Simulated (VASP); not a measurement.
# GaSbAs2 (P-4m2) in VASP: electric field gradients with PBE

Aim: the electric field gradients of GaSbAs2 with PBE.

All numbers are computed with VASP 6.6.1; they aren't measurements. Logs are shortened: lines on timing, memory, paths and dates and some standing lists are left out, and cuts for length are marked.

### Step 1. The cell of the first run

Symmetry: P-4m2, No. 115, tetragonal system. Conventional cell: a = 4.189 Å, b = 4.189 Å, c = 6.600 Å, α = 90.00°, β = 90.00°, γ = 90.00°. Ga (site symmetry -4m2) has 4 As at 2.52 Å within 3.3 Å. Within 3.7 Å of Sb (site symmetry -4m2) lie 4 As at 2.82 Å. As (site symmetry 2mm) has 2 Ga at 2.52 Å and 2 Sb at 2.82 Å within 3.3 Å.

### Step 2. Electric field gradients, PBE

INCAR reads:

```
PREC = Accurate ; ENCUT = 520
EDIFF = 1E-8 ; ISMEAR = -1
SIGMA = 0.15 ; LREAL = F
LASPH = T ; NELM = 100
ALGO = Normal ; ISIF = 2
LWAVE = F ; LCHARG = F
GGA = PE ; LEFG = T
NBANDS = 22
```

KPOINTS reads:

```
regular mesh
0
Gamma
  10 10 6
```

POSCAR reads:

```
GaSbAs2
1.0
    4.1886048991      0.0000000000      0.0000000000
    0.0000000000      4.1886048991      0.0000000000
    0.0000000000      0.0000000000      6.6004982190
Ga Sb As
1 1 2
Direct
    0.5000000000      0.5000000000      0.0000000000
    0.0000000000      0.0000000000      0.5000000000
    0.5000000000      0.0000000000      0.7863893365
    0.0000000000      0.5000000000      0.2136106635
```

Potentials or basis: VASP PAW PBE potentials, release 64 (Ga_d, Sb, As).

The run is started by

```console
$ cat potpaw_PBE.64/Ga_d/POTCAR potpaw_PBE.64/Sb/POTCAR potpaw_PBE.64/As/POTCAR > POTCAR
$ mpirun -np 1 vasp_std > vasp.out
```

OUTCAR:

```text
PREC = Accurate
   ENCUT = 520
   EDIFF = 1E-8
   ISMEAR = -1
   LREAL = F
   LASPH = T
   NELM = 100
   ISIF = 2
   GGA = PE

 ion  position               nearest neighbor table
   1  0.500  0.500  0.000-   3 2.52   4 2.52   3 2.52   4 2.52
   2  0.000  0.000  0.500-   3 2.82   4 2.82   4 2.82   3 2.82
   3  0.500  0.000  0.786-   1 2.52   1 2.52   2 2.82   2 2.82
   4  0.000  0.500  0.214-   1 2.52   1 2.52   2 2.82   2 2.82

  LATTYP: Found a simple tetragonal cell.
 ALAT       =     4.1886048991
 C/A-ratio  =     1.5758225896

  Lattice vectors:

 A1 = (   4.1886048991,   0.0000000000,   0.0000000000)
 A2 = (   0.0000000000,   4.1886048991,   0.0000000000)
 A3 = (   0.0000000000,   0.0000000000,   6.6004982190)

Analysis of symmetry for initial positions (statically):
=====================================================================
 Subroutine PRICEL returns:
 Original cell was already a primitive cell.

 Routine SETGRP: Setting up the symmetry group for a
 simple tetragonal supercell.

 Subroutine GETGRP returns: Found  8 space group operations
 (whereof  8 operations were pure point group operations)
 out of a pool of 16 trial point group operations.

The static configuration has the point symmetry D_2d.

Analysis of symmetry for dynamics (positions and initial velocities):
=====================================================================
 Subroutine PRICEL returns:
 Original cell was already a primitive cell.

 Routine SETGRP: Setting up the symmetry group for a
 simple tetragonal supercell.

 Subroutine GETGRP returns: Found  8 space group operations
 (whereof  8 operations were pure point group operations)
 out of a pool of 16 trial point group operations.

The dynamic configuration has the point symmetry D_2d.

 Subroutine INISYM returns: Found  8 space group operations
 (whereof  8 operations are pure point group operations),
 and found     1 'primitive' translations

[... 140 lines left out ...]
  ext. energy  EPLUGINS =         0.00000000
  ---------------------------------------------------
  free energy    TOTEN  =       -16.12354277 eV

  energy without entropy =      -15.97886695  energy(sigma->0) =      -16.05120486

 E-fermi :   4.0412     XC(G=0):  -8.7983

 val. band max:        4.0407127136   @ k =   0.4000   0.0000   0.0000
 cond. band min:       4.0719443413   @ k =   0.5000   0.4000   0.1667
 fundamental gap:      0.0312316277
 Fermi energy:         4.0412178716

 k-point     1 :       0.0000    0.0000    0.0000
  band No.  band energies     occupation
      1     -11.2624      2.00000
      2     -11.2132      2.00000
      3     -11.2132      2.00000
      4     -11.1858      2.00000
      5     -11.1493      2.00000
      6      -8.8011      2.00000
[... 589 lines left out ...]
     21       9.7379      0.00000
     22      10.2689      0.00000

 [... further k-points ...]

------------------------ aborting loop because EDIFF is reached ----------------------------------------

  FORCE on cell =-STRESS in cart. coord.  units (eV):
  Direction    XX          YY          ZZ          XY          YZ          ZX
  --------------------------------------------------------------------------------------
  -------------------------------------------------------------------------------------
  Total        0.0458804      0.0458804      0.0662048      0.0000000      0.0000000      0.0000000
  in kB        0.6347787      0.6347787      0.9159764      0.0000000      0.0000000      0.0000000
  external PRESSURE =       0.7285113 kB  Pullay stress =       0.0000000 kB

 VOLUME and BASIS-vectors are now :
 -----------------------------------------------------------------------------
  energy-cutoff  :      520.00
  volume of cell :      115.80
      direct lattice vectors                 reciprocal lattice vectors
     4.188604899  0.000000000  0.000000000     0.238742976  0.000000000  0.000000000
     0.000000000  4.188604899  0.000000000     0.000000000  0.238742976  0.000000000
     0.000000000  0.000000000  6.600498219     0.000000000  0.000000000  0.151503715

 POSITION                                       TOTAL-FORCE (eV/Angst)
 -----------------------------------------------------------------------------------
      2.09430      2.09430      0.00000        -0.000000     -0.000000      0.000000
      0.00000      0.00000      3.30025        -0.000000      0.000000      0.000000
      2.09430      0.00000      5.19056         0.000000      0.000000     -0.007488
      0.00000      2.09430      1.40994        -0.000000      0.000000      0.007488
 -----------------------------------------------------------------------------------
    total drift:                                0.000000     -0.000000     -0.000000

  FREE ENERGIE OF THE ION-ELECTRON SYSTEM (eV)
  ---------------------------------------------------
  free  energy   TOTEN  =       -16.1235427669 eV

  energy  without entropy=      -15.9788669473  energy(sigma->0) =      -16.05120486

 Electric field gradients (V/A^2)
---------------------------------------------------------------------
 ion       V_xx      V_yy      V_zz      V_xy      V_xz      V_yz
---------------------------------------------------------------------
   1     -10.891   -10.891    21.782    -0.000    -0.000     0.000
   2     -22.425   -22.425    44.850    -0.000     0.000    -0.000
   3      -9.181   -61.615    70.796    -0.000    -0.000    -0.000
   4     -61.615    -9.181    70.796     0.000     0.000    -0.000
---------------------------------------------------------------------

 Electric field gradients after diagonalization (V/A^2)
 (convention: |V_zz| > |V_xx| > |V_yy|)
----------------------------------------------------------------------
 ion       V_xx      V_yy      V_zz     asymmetry (V_yy - V_xx)/ V_zz
----------------------------------------------------------------------
   1     -10.891   -10.891    21.782       0.000
   2     -22.425   -22.425    44.850       0.000
   3     -61.615    -9.181    70.796       0.741
   4     -61.615    -9.181    70.796       0.741
----------------------------------------------------------------------

           NMR quadrupolar parameters

 Cq : quadrupolar parameter    Cq=e*Q*V_zz/h
 eta: asymmetry parameters     (V_yy - V_xx)/ V_zz
 Q  : nuclear electric quadrupole moment in mb (millibarn)
----------------------------------------------------------------------
 ion       Cq(MHz)       eta       Q (mb)
----------------------------------------------------------------------
   1       0.053       0.000       1.000
   2       0.108       0.000       1.000
   3       0.171       0.741       1.000
   4       0.171       0.741       1.000
----------------------------------------------------------------------
```

stdout:

```text
POSCAR found type information on POSCAR GaSbAs
 POSCAR found :  3 types and       4 ions
 scaLAPACK will be used
 LDA part: xc-table for (Slater+PW92), standard interpolation
 POSCAR, INCAR and KPOINTS ok, starting setup
 FFT: planning ... GRIDC
 FFT: planning ... GRID_SOFT
 FFT: planning ... GRID
 WAVECAR not read
 entering main loop
ion   1

ion   2

ion   3

ion   4
```

Wall time 1.9 min (1 thread of Intel Xeon Platinum 8488C (Sapphire Rapids), shared host); peak memory 0.38 GiB.

What came out:

```
Free energy            : -16.1235 eV
Pressure               : 0.1 GPa
Largest force          : 0.007 eV/Å
Band gap on the k mesh : zero (band 14 reaches 4.46 eV, above the bottom of band 15 at 3.12 eV)
```

Forces in eV/Å, atoms in the order of the input:
```
Ga   0.000  0.000  0.000
Sb   0.000  0.000  0.000
As   0.000  0.000 -0.007
As   0.000  0.000  0.007
```

Electric field gradients, principal values (V/Å²):
```
atom    least   middle  greatest (by size)
1 Ga  -10.891  -10.891              21.782
2 Sb  -22.425  -22.425              44.850
3 As   -9.181  -61.615              70.796
4 As   -9.181  -61.615              70.796
```

Caveat: without QUAD_EFG the Cq values of the log hold for a quadrupole moment of 1 mb, not for the nuclei; spin-orbit coupling is left out, which moves the levels of the heavy elements.
